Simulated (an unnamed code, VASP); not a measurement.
# Rb2YBiAs6: VASP beside the unnamed code

```xyz
10
Lattice="0.0000 4.9790 4.9790 4.9790 0.0000 4.9790 4.9790 4.9790 0.0000" Properties=species:S:1:pos:R:3 pbc="T T T"
Rb    2.4895    2.4895    2.4895
Rb    7.4685    7.4685    7.4685
Bi    0.0000    0.0000    0.0000
Y     4.9790    4.9790    4.9790
As    2.4497    4.9790    4.9790
As    4.9790    2.4497    4.9790
As    7.5083    4.9790    4.9790
As    4.9790    7.5083    4.9790
As    4.9790    4.9790    2.4497
As    4.9790    4.9790    7.5083
```

Alike in both runs: task single point; functional r2SCAN; k mesh 6 × 6 × 6; no spin polarisation.

|  | VASP | unnamed code |
| --- | --- | --- |
| version | VASP 6.6.1 | unnamed code |
| potentials or method | VASP PAW PBE potentials, release 64 (Rb_sv, Bi_d, Y_sv, As) | PAW plane waves |
| plane-wave cutoff (eV) | 550 | 500 |
| occupations | fermi-dirac, width 0.1 eV | fermi-dirac |
| valence electrons in the cell | 74 | 134 |

|  | VASP | unnamed code | unnamed code less VASP |
| --- | --- | --- | --- |
| pressure (GPa) | 20.2 | 20.1 | -0.10 |
| rms of the force components (eV/Å) | 0.777 | 0.762 | -0.0151 |

VASP's potentials were made for PBE, not for r2SCAN. Atom by atom the forces differ by 0.015 eV/Å (rms over components). VASP's potentials hold 74 valence electrons a cell and the unnamed code's 134, so a difference there can come from the potentials and not from the codes.

Neither program's run includes spin-orbit coupling.
